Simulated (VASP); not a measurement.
# Tl in VASP: single point with PBE

Aim: the single point of Tl with PBE.

All numbers are computed with VASP 6.6.1; they aren't measurements. Logs are shortened: lines on timing, memory, paths and dates and some standing lists are left out, and cuts for length are marked.

## Step 1: The cell of the first run

The cell holds a sublattice, 1 atom: a = 5.069 Å, b = 5.069 Å, c = 5.069 Å, α = 90.00°, β = 90.00°, γ = 90.00°.

## Step 2: Single point, PBE

Input file INCAR:

```
PREC = Accurate ; ENCUT = 400
EDIFF = 1E-6 ; ISMEAR = 0
SIGMA = 0.1 ; LREAL = False
LASPH = True ; NELM = 120
ALGO = Normal ; ISIF = 2
LWAVE = False ; LCHARG = False
GGA = PE ; NBANDS = 12
GGA_COMPAT = False
```

Input file KPOINTS:

```
Automatic mesh
0
Gamma
  6 6 6
```

Input file POSCAR:

```
Tl
1.0
    5.0692730000      0.0000000000      0.0000000000
    0.0000000000      5.0692730000      0.0000000000
    0.0000000000      0.0000000000      5.0692730000
Tl
1
Direct
    0.0000000000      0.0000000000      0.0000000000
```

Potentials or basis: VASP PAW PBE potentials, release 64 (Tl_d).

On the command line:

```bash
> cat potpaw_PBE.64/Tl_d/POTCAR > POTCAR
> mpirun -np 1 vasp_std > vasp.out
```

OUTCAR:

```text
PREC = Accurate
   ENCUT = 400
   EDIFF = 1E-6
   ISMEAR = 0
   LREAL = False
   LASPH = True
   NELM = 120
   ISIF = 2
   GGA = PE

 ion  position               nearest neighbor table
   1  0.000  0.000  0.000-

  LATTYP: Found a simple cubic cell.
 ALAT       =     5.0692730000

  Lattice vectors:

 A1 = (   5.0692730000,   0.0000000000,   0.0000000000)
 A2 = (   0.0000000000,   5.0692730000,   0.0000000000)
 A3 = (   0.0000000000,   0.0000000000,   5.0692730000)

Analysis of symmetry for initial positions (statically):
=====================================================================
 Subroutine PRICEL returns:
 Original cell was already a primitive cell.

 Routine SETGRP: Setting up the symmetry group for a
 simple cubic supercell.

 Subroutine GETGRP returns: Found 48 space group operations
 (whereof 48 operations were pure point group operations)
 out of a pool of 48 trial point group operations.

The static configuration has the point symmetry O_h .

Analysis of symmetry for dynamics (positions and initial velocities):
=====================================================================
 Subroutine PRICEL returns:
 Original cell was already a primitive cell.

 Routine SETGRP: Setting up the symmetry group for a
 simple cubic supercell.

 Subroutine GETGRP returns: Found 48 space group operations
 (whereof 48 operations were pure point group operations)
 out of a pool of 48 trial point group operations.

The dynamic configuration has the point symmetry O_h .

 Subroutine INISYM returns: Found 48 space group operations
 (whereof 48 operations are pure point group operations),
 and found     1 'primitive' translations

----------------------------------------------------------------------------------------

                                     Primitive cell

  volume of cell :     130.2678

  direct lattice vectors                    reciprocal lattice vectors
     5.069273000  0.000000000  0.000000000     0.197266945  0.000000000  0.000000000
     0.000000000  5.069273000  0.000000000     0.000000000  0.197266945  0.000000000
     0.000000000  0.000000000  5.069273000     0.000000000  0.000000000  0.197266945

  length of vectors
     5.069273000  5.069273000  5.069273000     0.197266945  0.197266945  0.197266945

  position of ions in fractional coordinates (direct lattice)
     0.000000000  0.000000000  0.000000000

  ion indices of the primitive-cell ions
   primitive index   ion index
                 1           1

----------------------------------------------------------------------------------------

 KPOINTS: Automatic mesh

Automatic generation of k-mesh.
 Grid dimensions read from file:
 generate k-points for:    6    6    6

 Generating k-lattice:

  Cartesian coordinates                     Fractional coordinates (reciprocal lattice)
     0.032877824  0.000000000  0.000000000     0.166666667  0.000000000  0.000000000
     0.000000000  0.032877824  0.000000000     0.000000000  0.166666667  0.000000000
     0.000000000  0.000000000  0.032877824     0.000000000  0.000000000  0.166666667

  Length of vectors
     0.032877824  0.032877824  0.032877824

  Shift w.r.t. Gamma in fractional coordinates (k-lattice)
     0.000000000  0.000000000  0.000000000

 Subroutine IBZKPT returns following result:
 ===========================================

 Found     20 irreducible k-points:

 Following reciprocal coordinates:
            Coordinates               Weight
  0.000000  0.000000  0.000000      1.000000
  0.166667  0.000000  0.000000      6.000000
  0.333333  0.000000  0.000000      6.000000
  0.500000  0.000000  0.000000      3.000000
  0.166667  0.166667  0.000000     12.000000
  0.333333  0.166667  0.000000     24.000000
[... 12 lines left out ...]
  0.500000  0.500000  0.333333      6.000000
  0.500000  0.500000  0.500000      1.000000
   k-points           NKPTS =     20   k-points in BZ     NKDIM =     20   number of bands    NBANDS=     12
   number of dos      NEDOS =    301   number of ions     NIONS =      1
   total plane-waves  NPLWV =  46656
   dimension x,y,z NGX =    36 NGY =   36 NGZ =   36
   dimension x,y,z NGXF=    72 NGYF=   72 NGZF=   72
   ions per type =               1
   NGX,Y,Z   is equivalent  to a cutoff of  11.81, 11.81, 11.81 a.u.
   NGXF,Y,Z  is equivalent  to a cutoff of  23.61, 23.61, 23.61 a.u.
 SYSTEM =  unknown system
   PREC   = accura    normal or accurate (medium, high low for compatibility)
   ISTART =      0    job   : 0-new  1-cont  2-samecut
   ICHARG =      2    charge: 1-file 2-atom 10-const
   ISPIN  =      1    spin polarized calculation?
   LNONCOLLINEAR =      F non collinear calculations
   LSORBIT =      F    spin-orbit coupling
   LASPH  =      T    aspherical Exc in radial PAW
   ENCUT  =  400.0 eV  29.40 Ry    5.42 a.u.   8.27  8.27  8.27*2*pi/ulx,y,z
   NELM   =    120;   NELMIN=  2; NELMDL= -5     # of ELM steps
   EDIFF  = 0.1E-05   stopping-criterion for ELM
   LREAL  =      F    real-space projection
   EDIFFG = 0.1E-04   stopping-criterion for IOM
   NSW    =      0    number of steps for IOM
   IBRION =     -1    ionic relax: 0-MD 1-quasi-New 2-CG
   NFREE  =      0    steps in history (QN), initial steepest desc. (CG)
   ISIF   =      2    stress and relaxation
   ISYM   =      2    0-nonsym 1-usesym 2-fastsym
   POTIM  = 0.5000    time-step for ionic-motion
   TEBEG  =    0.0;   TEEND  =   0.0 temperature during run
   PSTRESS=    0.0 pullay stress
   NELECT =      13.0000    total number of electrons
   NUPDOWN=      -1.0000    fix difference up-down
   EMIN   =  10.00;   EMAX   =-10.00  energy-range for DOS
   EFERMI =   0.00;   METHOD = LEGACY
   ISMEAR =     0;   SIGMA  =   0.10  broadening in eV -4-tet -1-fermi 0-gaus
   EFERMI_NEDOS =   21; number of points for ismear=-14 and -15
   IALGO  =     38    algorithm
   IMIX   =      4    mixing-type and parameters
     AMIX     =   0.40;   BMIX     =  1.00
     AMIX_MAG =   1.60;   BMIX_MAG =  1.00
  volume/ion in A,a.u.               =     130.27       879.09
  Fermi-wavevector in a.u.,A,eV,Ry     =   0.759353  1.434969  7.845346  0.576617
  Thomas-Fermi vector in A             =   1.858128
   LORBIT       =      0    0 simple, 1 ext, 2 COOP (PROOUT), +10 PAW based schemes
   GGA     = PE    functional components
   LHFCALC =     F    Hartree Fock is set to
   AEXX    =    0.0000 exact exchange contribution
   IVDW    =     0    specifies the selected vdW correction
   LEPSILON=     F    determine dielectric tensor
   LRPA    =     F    only Hartree local field effects (RPA)
 non-spin polarized calculation
 Gauss-broadening in eV      SIGMA  =   0.10
  energy-cutoff  :      400.00
  volume of cell :      130.27
 maximum number of plane-waves:      2392
 NGX is ok and might be reduce to    36
   NGX = 17   NGY = 17   NGZ = 17

 number of electron      13.0000012 magnetization

 Free energy of the ion-electron system (eV)
  ---------------------------------------------------
  ext. energy  EPLUGINS =         0.00000000
  ---------------------------------------------------
  free energy    TOTEN  =        -0.86585966 eV

  energy without entropy =       -0.84781329  energy(sigma->0) =       -0.85683648

 E-fermi :  -0.6621     XC(G=0):  -4.6289

 val. band max:       -0.6674003412   @ k =   0.3333   0.1667   0.1667
 cond. band min:      -0.5994321583   @ k =   0.3333   0.3333   0.0000
 fundamental gap:      0.0679681829
 Fermi energy:        -0.6621231705

 k-point     1 :       0.0000    0.0000    0.0000
  band No.  band energies     occupation
      1     -13.1949      2.00000
      2     -13.1949      2.00000
      3     -13.1804      2.00000
      4     -13.1804      2.00000
      5     -13.1804      2.00000
      6      -7.4458      2.00000
      7       0.9923      0.00000
      8       0.9923      0.00000
      9       0.9923      0.00000
     10       1.5095      0.00000
     11       4.2860      0.00000
     12       4.2860      0.00000

 k-point     2 :       0.1667    0.0000    0.0000
  band No.  band energies     occupation
      1     -13.1948      2.00000
      2     -13.1916      2.00000
      3     -13.1812      2.00000
      4     -13.1812      2.00000
      5     -13.1803      2.00000
      6      -7.4012      2.00000
      7       0.0460      0.00000
      8       1.0653      0.00000
      9       1.0653      0.00000
     10       2.1730      0.00000
     11       4.4273      0.00000
     12       4.9903      0.00000

 k-point     3 :       0.3333    0.0000    0.0000
  band No.  band energies     occupation
      1     -13.1946      2.00000
      2     -13.1851      2.00000
      3     -13.1828      2.00000
      4     -13.1828      2.00000
      5     -13.1802      2.00000
      6      -7.3063      2.00000
      7      -0.8656      1.99599
      8       1.2259      0.00000
      9       1.2259      0.00000
     10       2.7786      0.00000
     11       4.8292      0.00000
     12       5.0714      0.00000
[... 226 lines left out ...]
 k-point    19 :       0.5000    0.5000    0.3333
  band No.  band energies     occupation
      1     -13.1873      2.00000
      2     -13.1863      2.00000
      3     -13.1863      2.00000
      4     -13.1780      2.00000
      5     -13.1747      2.00000
      6      -6.9626      2.00000
      7      -0.3573      0.00002
      8      -0.3573      0.00002
      9       0.1067      0.00000
     10       2.8487      0.00000
     11       3.7947      0.00000
     12       3.7947      0.00000

 k-point    20 :       0.5000    0.5000    0.5000
  band No.  band energies     occupation
      1     -13.1871      2.00000
      2     -13.1871      2.00000
      3     -13.1871      2.00000
      4     -13.1746      2.00000
      5     -13.1746      2.00000
      6      -6.9199      2.00000
      7      -0.2255      0.00000
      8      -0.2255      0.00000
      9      -0.2255      0.00000
     10       3.3572      0.00000
     11       3.3572      0.00000
     12       3.3572      0.00000

------------------------ aborting loop because EDIFF is reached ----------------------------------------

  FORCE on cell =-STRESS in cart. coord.  units (eV):
  Direction    XX          YY          ZZ          XY          YZ          ZX
  --------------------------------------------------------------------------------------
  -------------------------------------------------------------------------------------
  Total       -0.9103709     -0.9103709     -0.9103709     -0.0000000      0.0000000      0.0000000
  in kB      -11.1967476    -11.1967476    -11.1967476     -0.0000000      0.0000000      0.0000000
  external PRESSURE =     -11.1967476 kB  Pullay stress =       0.0000000 kB

 VOLUME and BASIS-vectors are now :
 -----------------------------------------------------------------------------
  energy-cutoff  :      400.00
  volume of cell :      130.27
      direct lattice vectors                 reciprocal lattice vectors
     5.069273000  0.000000000  0.000000000     0.197266945  0.000000000  0.000000000
     0.000000000  5.069273000  0.000000000     0.000000000  0.197266945  0.000000000
     0.000000000  0.000000000  5.069273000     0.000000000  0.000000000  0.197266945

 POSITION                                       TOTAL-FORCE (eV/Angst)
 -----------------------------------------------------------------------------------
      0.00000      0.00000      0.00000         0.000000      0.000000      0.000000
 -----------------------------------------------------------------------------------
    total drift:                                0.000000     -0.000000     -0.000000

  FREE ENERGIE OF THE ION-ELECTRON SYSTEM (eV)
  ---------------------------------------------------
  free  energy   TOTEN  =        -0.8658596640 eV

  energy  without entropy=       -0.8478132863  energy(sigma->0) =       -0.85683648
```

It took 28 s on 1 thread of Intel Xeon 8259CL, shared host; peak memory 0.2 GiB.

Results:

```yaml
Free_energy: -0.8659 eV
Pressure: -1.1 GPa
```

Levels at points of the mesh, in eV from the Fermi level:
```tsv
k point	band 2	band 3	band 4	band 5	band 6	band 7	band 8	band 9	band 10	band 11
(0.00, 0.00, 0.00)	-12.53	-12.52	-12.52	-12.52	-6.78	1.65	1.65	1.65	2.17	4.95
(0.50, 0.00, 0.00)	-12.52	-12.52	-12.52	-12.52	-6.59	-0.55	1.98	1.98	3.83	5.17
(0.50, 0.50, 0.00)	-12.53	-12.52	-12.52	-12.51	-6.42	-0.01	-0.01	2.26	2.91	5.60
(0.50, 0.50, 0.50)	-12.52	-12.52	-12.51	-12.51	-6.26	0.44	0.44	0.44	4.02	4.02
```

Caveat: spin-orbit coupling is left out, which moves the levels of the heavy elements.
